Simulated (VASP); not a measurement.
# Mn: single point with RPBE

Mn:

```
Mn
1.0
    -4.36901    4.36901    4.36901
     4.36901   -4.36901    4.36901
     4.36901    4.36901   -4.36901
Mn
29
Direct
  0.36892 0.00000 0.00000
  0.61185 0.32316 0.00000
  0.61185 0.00000 0.32316
  0.80435 0.62700 0.00000
  0.80435 0.00000 0.62700
  0.82265 0.19565 0.19565
  0.00000 0.36892 0.00000
  0.32316 0.61185 0.00000
  0.00000 0.61185 0.32316
  0.62700 0.80435 0.00000
  0.00000 0.80435 0.62700
  0.19565 0.82265 0.19565
  0.00000 0.00000 0.36892
  0.00000 0.32316 0.61185
  0.32316 0.00000 0.61185
  0.00000 0.62700 0.80435
  0.62700 0.00000 0.80435
  0.19565 0.19565 0.82265
  0.00000 0.00000 0.00000
  0.63108 0.63108 0.63108
  0.38815 0.38815 0.71131
  0.71131 0.38815 0.38815
  0.38815 0.71131 0.38815
  0.67684 0.67684 0.28869
  0.28869 0.67684 0.67684
  0.67684 0.28869 0.67684
  0.37300 0.37300 0.17735
  0.17735 0.37300 0.37300
  0.37300 0.17735 0.37300
```

```
Program             : VASP 6.6.1
Task                : single point
Functional          : RPBE
Potentials or basis : VASP PAW PBE potentials, release 64 (Mn_pv)
Cutoff              : 520 eV
k mesh              : 4 × 4 × 4
Occupations         : fermi-dirac, width 0.05 eV
Spin                : collinear spin, ferrimagnetic start
```

- Pressure: -9.4 GPa
- Largest force: 0.475 eV/Å
- Net moment: 0.00 μB per cell
- Valence electrons inside the program's atomic spheres: Mn 11.67, 11.87, 11.98, 11.60 (each value once)

Forces in eV/Å, atoms in the order of the input:
```
Mn   0.260 -0.260 -0.260
Mn  -0.058  0.058 -0.331
Mn  -0.058 -0.331  0.058
Mn   0.037 -0.037  0.472
Mn   0.037  0.472 -0.037
Mn  -0.472  0.037  0.037
Mn  -0.260  0.260 -0.260
Mn   0.058 -0.058 -0.331
Mn  -0.331 -0.058  0.058
Mn  -0.037  0.037  0.472
Mn   0.472  0.037 -0.037
Mn   0.037 -0.472  0.037
Mn  -0.260 -0.260  0.260
Mn  -0.331  0.058 -0.058
Mn   0.058 -0.331 -0.058
Mn   0.472 -0.037  0.037
Mn  -0.037  0.472  0.037
Mn   0.037  0.037 -0.472
Mn   0.000  0.000  0.000
Mn   0.260  0.260  0.260
Mn  -0.058 -0.058  0.331
Mn   0.331 -0.058 -0.058
Mn  -0.058  0.331 -0.058
Mn   0.058  0.058  0.331
Mn   0.331  0.058  0.058
Mn   0.058  0.331  0.058
Mn  -0.037 -0.037 -0.472
Mn  -0.472 -0.037 -0.037
Mn  -0.037 -0.472 -0.037
```

Levels at points of the mesh, in eV from the Fermi level:
Spin up:
```csv
k point,band 185,band 186,band 187,band 188,band 189,band 190,band 191,band 192,band 193,band 194
"(0.00, 0.00, 0.00)",-0.20,-0.20,-0.20,-0.12,-0.12,-0.12,0.02,0.02,0.19,0.19
"(0.50, 0.00, 0.00)",-0.18,-0.14,-0.13,-0.10,-0.01,0.17,0.17,0.20,0.25,0.25
"(0.50, 0.50, 0.50)",-0.22,-0.05,-0.05,-0.05,0.01,0.01,0.01,0.24,0.24,0.35
```
Spin down:
| k point | band 185 | band 186 | band 187 | band 188 | band 189 | band 190 | band 191 | band 192 | band 193 | band 194 |
| --- | --- | --- | --- | --- | --- | --- | --- | --- | --- | --- |
| (0.00, 0.00, 0.00) | -0.20 | -0.20 | -0.20 | -0.12 | -0.12 | -0.12 | 0.02 | 0.02 | 0.19 | 0.19 |
| (0.50, 0.00, 0.00) | -0.18 | -0.14 | -0.13 | -0.10 | -0.01 | 0.17 | 0.17 | 0.20 | 0.25 | 0.25 |
| (0.50, 0.50, 0.50) | -0.22 | -0.05 | -0.05 | -0.05 | 0.01 | 0.01 | 0.01 | 0.24 | 0.24 | 0.35 |

Run time: 23 min on 1 × NVIDIA H100 80GB with 1 thread of AMD EPYC 7R13 Processor (Zen 3), with other jobs on the host, peak memory 1.9 GiB.

Caveat: the cell stands under tension; the moments typed at the start vanished in this run; the PAW data sets were made with another functional, which shifts forces and pressure a little.
